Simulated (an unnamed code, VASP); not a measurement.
## AlN in VASP and in the unnamed code

```
N Al
1.0
     3.13024    0.00000    0.00000
    -1.56512    2.71087    0.00000
     0.00000    0.00000   28.13937
N Al
6 6
Direct
  0.33333 0.66667 0.27869
  0.66667 0.33333 0.36108
  0.33333 0.66667 0.44718
  0.66667 0.33333 0.53458
  0.33333 0.66667 0.62201
  0.66667 0.33333 0.71023
  0.66667 0.33333 0.28903
  0.33333 0.66667 0.37608
  0.66667 0.33333 0.46372
  0.33333 0.66667 0.55121
  0.66667 0.33333 0.63872
  0.33333 0.66667 0.72746
```

Alike in both runs: functional PBE; k mesh 9 × 9 × 1; occupations gaussian, width 0.05 eV; no spin polarisation.

The unnamed code relaxed the structure, and its values are those at the end. VASP's run is a single point on that final structure, the one shown.

|  | VASP | unnamed code |
| --- | --- | --- |
| version | VASP 6.6.1 | unnamed code |
| potentials or method | VASP PAW PBE potentials, release 64 (N, Al) | scalar-relativistic, plane waves, PAW |
| plane-wave cutoff (eV) | 520 | 420 |
| valence electrons in the cell | 48 | 48 |

The unnamed code gave:

* gap on the k mesh at the Fermi level (eV): none
* rms of the force components (eV/Å): 0.004
* work function, face that differs most (eV): 6.31

Problem. Estimate VASP's values.

Solution. gap on the k mesh at the Fermi level (eV): none; rms of the force components (eV/Å): 0.006; work function, face that differs most (eV): 6.31.

A gap of «none» marks a metal or a gap that the smearing closes. The unnamed code's warnings: vacuum below fermi.

Time and hardware:

|  | VASP | unnamed code |
| --- | --- | --- |
| wall time | not given | 55 s |
| run on | 1 core | 1 thread |
| processor | AMD EPYC 9R45 (Zen 5) | virtual AMD Turin (Zen 5) |
| launch command | `mpirun -np 1 vasp_std > vasp.out` | `dft run input.yaml --threads 1 --pin off --max-ram 2560MiB --backend cpu --events-out ev --progress --plain --runs-dir out` |

Each time is that of a single run on a shared host, so it is rough. The unnamed code's time covers its whole relaxation, of 9 steps. The unnamed code was a development build. These times show the scale of the cost.
